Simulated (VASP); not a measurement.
# Ni (Pm-3m) in VASP: further runs, part 3 of 3

VASP 6.6.1. Earlier steps stand in the parts before.

## 4. Electric field gradients, r2SCAN, collinear spin, ferromagnetic start

Input file POSCAR:

```
Ni
1.0
    2.3292659376      0.0000000000      0.0000000000
    0.0000000000      2.3292659376      0.0000000000
    0.0000000000      0.0000000000      2.3292659376
Ni
1
Direct
    0.0000000000      0.0000000000      0.0000000000
```

Input file INCAR.step1:

```
SYSTEM = Ni
PREC     = Accurate       ! precision mode
ENCUT    = 520            ! plane-wave cutoff, eV
ISMEAR   = -1             ! smearing method
SIGMA    = 0.05           ! smearing width, eV
LREAL    = .FALSE.        ! projectors in reciprocal space
LASPH    = .TRUE.         ! aspherical terms in the spheres
NELM     = 150            ! most SCF steps
ISPIN    = 2              ! spin polarisation
MAGMOM   = 1.5            ! initial moments
LMAXMIX  = 4              ! l up to which the mixer works
NBANDS   = 15             ! bands
GGA      = PE             ! functional
ALGO     = Normal         ! electronic algorithm
EDIFF    = 1E-4           ! SCF threshold, eV
LWAVE    = .TRUE.         ! write WAVECAR
LCHARG   = .FALSE.        ! write CHGCAR
```

Input file INCAR.step2:

```
SYSTEM = Ni
PREC     = Accurate       ! precision mode
ENCUT    = 520            ! plane-wave cutoff, eV
EDIFF    = 1E-8           ! SCF threshold, eV
ISMEAR   = -1             ! smearing method
SIGMA    = 0.05           ! smearing width, eV
LREAL    = .FALSE.        ! projectors in reciprocal space
LASPH    = .TRUE.         ! aspherical terms in the spheres
NELM     = 150            ! most SCF steps
ALGO     = Normal         ! electronic algorithm
ISIF     = 2              ! what is computed and relaxed
LWAVE    = .FALSE.        ! write WAVECAR
LCHARG   = .FALSE.        ! write CHGCAR
ISPIN    = 2              ! spin polarisation
MAGMOM   = 1.5            ! initial moments
LORBIT   = 11             ! projections on sites
LMAXMIX  = 4              ! l up to which the mixer works
METAGGA  = R2SCAN         ! meta-GGA
LMIXTAU  = .TRUE.       
LEFG     = .TRUE.       
NBANDS   = 15             ! bands
ISTART   = 1
```

Input file KPOINTS:

```
regular mesh
0
G
  16 16 16
  0 0 0
```

Potentials or basis: VASP PAW PBE potentials, release 64 (Ni).

Started as:

```console
$ cat potpaw_PBE.64/Ni/POTCAR > POTCAR
$ cp INCAR.step1 INCAR
$ mpirun -np 1 vasp_std > vasp.out
$ cp INCAR.step2 INCAR
$ mpirun -np 1 vasp_std > vasp.out
```

OUTCAR:

```text
SYSTEM = Ni
   PREC = Accurate
   ENCUT = 520
   EDIFF = 1E-8
   ISMEAR = -1
   LREAL = .FALSE.
   LASPH = .TRUE.
   NELM = 150
   ISIF = 2
   ISPIN = 2
   LORBIT = 11
   METAGGA = R2SCAN
   ISTART = 1

 ion  position               nearest neighbor table
   1  0.000  0.000  0.000-

  LATTYP: Found a simple cubic cell.
 ALAT       =     2.3292659376

  Lattice vectors:

 A1 = (   2.3292659376,   0.0000000000,   0.0000000000)
 A2 = (   0.0000000000,   2.3292659376,   0.0000000000)
 A3 = (   0.0000000000,   0.0000000000,   2.3292659376)

Analysis of symmetry for initial positions (statically):
=====================================================================
 Subroutine PRICEL returns:
 Original cell was already a primitive cell.

 Routine SETGRP: Setting up the symmetry group for a
 simple cubic supercell.

 Subroutine GETGRP returns: Found 48 space group operations
 (whereof 48 operations were pure point group operations)
 out of a pool of 48 trial point group operations.

The static configuration has the point symmetry O_h .

Analysis of symmetry for dynamics (positions and initial velocities):
=====================================================================
 Subroutine PRICEL returns:
 Original cell was already a primitive cell.

 Routine SETGRP: Setting up the symmetry group for a
 simple cubic supercell.

 Subroutine GETGRP returns: Found 48 space group operations
 (whereof 48 operations were pure point group operations)
 out of a pool of 48 trial point group operations.

The dynamic configuration has the point symmetry O_h .

Analysis of structural, dynamic, and magnetic symmetry:
=====================================================================
 Subroutine PRICEL returns:
 Original cell was already a primitive cell.

 Routine SETGRP: Setting up the symmetry group for a
 simple cubic supercell.

 Subroutine GETGRP returns: Found 48 space group operations
 (whereof 48 operations were pure point group operations)
 out of a pool of 48 trial point group operations.

The overall configuration has the point symmetry O_h .

 Subroutine INISYM returns: Found 48 space group operations
 (whereof 48 operations are pure point group operations),
 and found     1 'primitive' translations

----------------------------------------------------------------------------------------

                                     Primitive cell

  volume of cell :      12.6374

  direct lattice vectors                    reciprocal lattice vectors
     2.329265938  0.000000000  0.000000000     0.429319806  0.000000000  0.000000000
     0.000000000  2.329265938  0.000000000     0.000000000  0.429319806  0.000000000
     0.000000000  0.000000000  2.329265938     0.000000000  0.000000000  0.429319806

  length of vectors
     2.329265938  2.329265938  2.329265938     0.429319806  0.429319806  0.429319806

  position of ions in fractional coordinates (direct lattice)
     0.000000000  0.000000000  0.000000000

  ion indices of the primitive-cell ions
   primitive index   ion index
                 1           1

----------------------------------------------------------------------------------------

 KPOINTS: regular mesh
[... 115 lines left out ...]

 E-fermi :   7.4079     XC(G=0): -13.1906

 val. band max:        7.4042729754   @ k =   0.1875   0.1250   0.0625
 cond. band min:       7.4209351448   @ k =   0.4375   0.3125   0.2500
 fundamental gap:      0.0166621695
 Fermi energy:         7.4079085015

 spin component 1

 k-point     1 :       0.0000    0.0000    0.0000
  band No.  band energies     occupation
      1      -0.9111      1.00000
      2       3.2753      1.00000
      3       3.2753      1.00000
      4       6.4630      1.00000
      5       6.4630      1.00000
      6       6.4630      1.00000
      7      27.5266      0.00000
      8      27.5266      0.00000
      9      27.5266      0.00000
     10      31.0765      0.00000
     11      31.0765      0.00000
     12      35.9380      0.00000
     13      50.2728      0.00000
     14      50.2728      0.00000
[... 403 lines left out ...]
      4       5.4831      1.00000
      5       6.4128      1.00000
      6       7.5202      0.09579
      7      10.8760      0.00000
      8      29.4603      0.00000
      9      30.7851      0.00000
     10      34.3672      0.00000
     11      35.7579      0.00000
     12      37.7755      0.00000
     13      39.8984      0.00000
     14      42.7290      0.00000
     15      47.1273      0.00000

 [... further k-points ...]

 spin component 2

 k-point     1 :       0.0000    0.0000    0.0000
  band No.  band energies     occupation
      1      -0.9607      1.00000
      2       4.2447      1.00000
      3       4.2447      1.00000
      4       7.7953      0.00043
      5       7.7953      0.00043
      6       7.7953      0.00043
      7      27.7555      0.00000
      8      27.7555      0.00000
      9      27.7555      0.00000
     10      31.3200      0.00000
     11      31.3200      0.00000
     12      36.0631      0.00000
     13      50.6625      0.00000
     14      50.6625      0.00000
[... 403 lines left out ...]
      4       6.7266      1.00000
      5       7.7401      0.00130
      6       7.9304      0.00003
      7      11.6254      0.00000
      8      29.5726      0.00000
      9      31.1419      0.00000
     10      34.4211      0.00000
     11      36.1378      0.00000
     12      38.0360      0.00000
     13      40.2445      0.00000
     14      42.9439      0.00000
     15      47.6862      0.00000

 [... further k-points ...]

------------------------ aborting loop because EDIFF is reached ----------------------------------------

  FORCE on cell =-STRESS in cart. coord.  units (eV):
  Direction    XX          YY          ZZ          XY          YZ          ZX
  --------------------------------------------------------------------------------------
  -------------------------------------------------------------------------------------
  Total       -0.3507463     -0.3507463     -0.3507463     -0.0000000     -0.0000000      0.0000000
  in kB      -44.4678789    -44.4678789    -44.4678789     -0.0000000     -0.0000000      0.0000000
  external PRESSURE =     -44.4678789 kB  Pullay stress =       0.0000000 kB

 VOLUME and BASIS-vectors are now :
 -----------------------------------------------------------------------------
  energy-cutoff  :      520.00
  volume of cell :       12.64
      direct lattice vectors                 reciprocal lattice vectors
     2.329265938  0.000000000  0.000000000     0.429319806  0.000000000  0.000000000
     0.000000000  2.329265938  0.000000000     0.000000000  0.429319806  0.000000000
     0.000000000  0.000000000  2.329265938     0.000000000  0.000000000  0.429319806

 POSITION                                       TOTAL-FORCE (eV/Angst)
 -----------------------------------------------------------------------------------
      0.00000      0.00000      0.00000         0.000000      0.000000      0.000000
 -----------------------------------------------------------------------------------
    total drift:                                0.000000      0.000000      0.000000

  FREE ENERGIE OF THE ION-ELECTRON SYSTEM (eV)
  ---------------------------------------------------
  free  energy   TOTEN  =       -11.1765704014 eV

  energy  without entropy=      -11.1619616718  energy(sigma->0) =      -11.16926604

 Electric field gradients (V/A^2)
---------------------------------------------------------------------
 ion       V_xx      V_yy      V_zz      V_xy      V_xz      V_yz
---------------------------------------------------------------------
   1       0.000     0.000     0.000     0.000    -0.000     0.000
---------------------------------------------------------------------

 Electric field gradients after diagonalization (V/A^2)
 (convention: |V_zz| > |V_xx| > |V_yy|)
----------------------------------------------------------------------
 ion       V_xx      V_yy      V_zz     asymmetry (V_yy - V_xx)/ V_zz
----------------------------------------------------------------------
   1       0.000     0.000     0.000      -0.163
----------------------------------------------------------------------

           NMR quadrupolar parameters

 Cq : quadrupolar parameter    Cq=e*Q*V_zz/h
 eta: asymmetry parameters     (V_yy - V_xx)/ V_zz
 Q  : nuclear electric quadrupole moment in mb (millibarn)
----------------------------------------------------------------------
 ion       Cq(MHz)       eta       Q (mb)
----------------------------------------------------------------------
   1       0.000      -0.163       1.000
----------------------------------------------------------------------

 total charge

# of ion       s       p       d       tot
------------------------------------------
    1        0.525   0.400   8.358   9.283

 magnetization (x)

# of ion       s       p       d       tot
------------------------------------------
    1       -0.002  -0.006   0.866   0.858
```

It took 6.2 min on 1 thread of Intel Xeon 8259CL, shared host; peak memory 0.17 GiB.

Results:

```
Free energy                                           : -11.1766 eV
Pressure                                              : -4.4 GPa
Net moment                                            : 0.85 μB per cell
Site moments                                          : Ni +0.86 μB
Largest electric field gradient by atom               : zero within the noise of the run
Valence electrons inside the program's atomic spheres : Ni 9.28
```

Caveat: the cell stands under tension; the PAW data sets were made with another functional, which shifts forces and pressure a little.

## 5. Summary

| level | potentials or basis | gap on the mesh (eV) | pressure (GPa) | moment (μB) |
| --- | --- | --- | --- | --- |
| LDA | VASP PAW LDA potentials, release 64 (Ni) | none | -13.6 | 0.51 |
| PBEsol | VASP PAW PBE potentials, release 64 (Ni) | none | -7.7 | 0.56 |
| r2SCAN | VASP PAW PBE potentials, release 64 (Ni) | none | -4.4 | 0.85 |

Alike in all rows: task electric field gradients; spin collinear, ferromagnetic start; cell as given; k mesh 16 × 16 × 16; cutoff (eV) 520; smearing fermi-dirac 0.05 eV.

Caveats: the cell stands under tension; the PAW data sets were made with another functional, which shifts forces and pressure a little (at least some runs).

Total energies depend on the potentials used, so only differences within one code and one set of settings carry meaning.
